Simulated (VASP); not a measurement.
Set up this calculation in VASP 6.6.1, as the native input.

* Task: single point
* Functional: PBEsol
* Potentials or basis: VASP PAW PBE potentials, release 64 (Cr_pv)
* Cutoff: 500 eV
* k mesh: 9 × 9 × 5
* Occupations: fermi-dirac, width 0.1 eV
* Spin: collinear spin, ferromagnetic start
* Starting moments: [3.9, 3.9] μB
* Dipole correction: no
* Further INCAR settings: ALGO = Normal; EDIFF = 1e-06; NBANDS = 23

The structure of Cr lies in POSCAR:

```
Cr
1.0
    2.7140000000      0.0000000000      0.0000000000
   -1.3570000000      2.3503900000      0.0000000000
    0.0000000000      0.0000000000      4.4100000000
Cr
2
Direct
    0.3333333333      0.6666666667      0.2500000000
    0.6666666667      0.3333333333      0.7500000000
```

This isn't the form of Cr at room conditions, which is bcc.

These files were run (other wordings do the same):

INCAR

```
SYSTEM = Cr
ALGO = Normal
EDIFF = 1E-6
ENCUT = 500
GGA = PS
GGA_COMPAT = .False.
ISIF = 2
ISMEAR = -1
ISPIN = 2
LASPH = .True.
LCHARG = .True.
LELF = .True.
LMAXMIX = 4
LORBIT = 11
LREAL = .False.
LVHAR = .True.
LWAVE = .False.
MAGMOM = 3.9 3.9
NBANDS = 23
NELM = 200
PREC = Accurate
SIGMA = 0.1
```

KPOINTS

```
k-points
0
Gamma
  9 9 5
  0 0 0
```

Potentials or basis: VASP PAW PBE potentials, release 64 (Cr_pv).

Command:

```bash
$ cat potpaw_PBE.64/Cr_pv/POTCAR > POTCAR
$ mpirun -np 1 vasp_std > vasp.out
```

Results of the run:

The pressure is -32.7 GPa, the net moment is 1.28 μB per cell and the site moments are Cr +0.59 μB. The valence electrons inside the program's atomic spheres are Cr 10.71.

Caveat: the stress differs along the axes, from -35 to -29 GPa; an empty level that is flat over the whole mesh can mark a ghost state of the potentials, or a narrow d or f band; the PAW data sets were made with another functional, which shifts forces and pressure a little.

It took 33 s on 1 thread of Intel Xeon 8481C, with other jobs on the host, peak memory 0.16 GiB.
